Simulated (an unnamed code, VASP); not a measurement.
Two plane-wave programs on Sn2As3

Contents of INCAR:

```
SYSTEM = Sn2As3
  ALGO = Normal
  EDIFF = 1E-7
  EDIFFG = -0.04
  ENCUT = 510
  GGA = PE
  GGA_COMPAT = .False.
  IBRION = 2
  ISIF = 3
  ISMEAR = 0
  LASPH = .True.
  LCHARG = .False.
  LREAL = .False.
  LWAVE = .False.
  NELM = 120
  NELMIN = 4
  NSW = 90
  PREC = Accurate
  SIGMA = 0.1
```

The input KPOINTS:

```
k-points
0
Gamma
  6 6 4
  0 0 0
```

Contents of POSCAR:

```
Sn2As3
1.0
    4.3552722162      0.0000000000      0.0000000000
   -2.1776361081      3.7717763797      0.0000000000
    0.0000000000      0.0000000000      6.7760961131
Sn As
2 3
Direct
    0.3333333333      0.6666666667      0.2450000000
    0.6666666667      0.3333333333      0.7550000000
    0.0000000000      0.0000000000      0.0000000000
    0.3333333333      0.6666666667      0.6450000000
    0.6666666667      0.3333333333      0.3550000000
```

Input for the unnamed code:

```yaml
crystal:
  lattice:
    - [4.3552722162, 0.0, 0.0]
    - [-2.1776361081, 3.7717763797, 0.0]
    - [0.0, 0.0, 6.7760961131]
  atoms:
    - { symbol: Sn, position: [0.3333333333, 0.6666666667, 0.245] }
    - { symbol: Sn, position: [0.6666666667, 0.3333333333, 0.755] }
    - { symbol: As, position: [0.0, 0.0, 0.0] }
    - { symbol: As, position: [0.3333333333, 0.6666666667, 0.645] }
    - { symbol: As, position: [0.6666666667, 0.3333333333, 0.355] }
basis:
  ecutwfc: 420
kpoints:
  mp_grid: { grid: [6, 6, 4] }
hamiltonian:
  xc: pbe
scf:
  occupations: { method: gaussian, width: 0.1 }
  lower_state_search: "off"
output:
  forces: true
  stress: true
  eigenvalues: true
relax:
  adjacent_minimum: "off"
  f_tol: 0.04
  max_steps: 70
  cell: { stress_tol: 0.4 }
```

Alike in both runs: task relaxation of cell and atoms; functional PBE; k mesh 6 × 6 × 4; occupations gaussian, width 0.1 eV; no spin polarisation.

|  | VASP | unnamed code |
| --- | --- | --- |
| version | VASP 6.6.1 | unnamed code |
| potentials or method | VASP PAW PBE potentials, release 64 (Sn_d, As_d) | scalar-relativistic, plane waves, PAW |
| plane-wave cutoff (eV) | 510 | 420 |
| valence electrons in the cell | 73 | 73 |

|  | VASP | unnamed code | unnamed code less VASP |
| --- | --- | --- | --- |
| gap on the k mesh at the Fermi level, each at its own relaxed structure (eV) | none | none | - |
| relaxed volume (Å³/atom) | 27.47 | 25.85 | -1.614 |
| relaxed length of the cell vector where the two differ most in proportion (Å) | 7.870 | 9.274 | +1.4046 |

A gap of «none» marks a metal or a gap that the smearing closes. One of these differences is far larger than is usual between the two programs; its cause wasn't traced.

Noted on VASP's run: the volume moved by over 15 %.

Run times:

- unnamed code: 6.7 min of wall time on 1 thread (processor not recorded), started by `dft run input.yaml --threads 1 --pin off --max-ram 2560MiB --backend cpu --events-out ev --progress --plain --runs-dir out`.

Each run was timed once on a shared host, so it is rough. The unnamed code's time covers its whole relaxation, of 19 steps. The unnamed code was a development build.
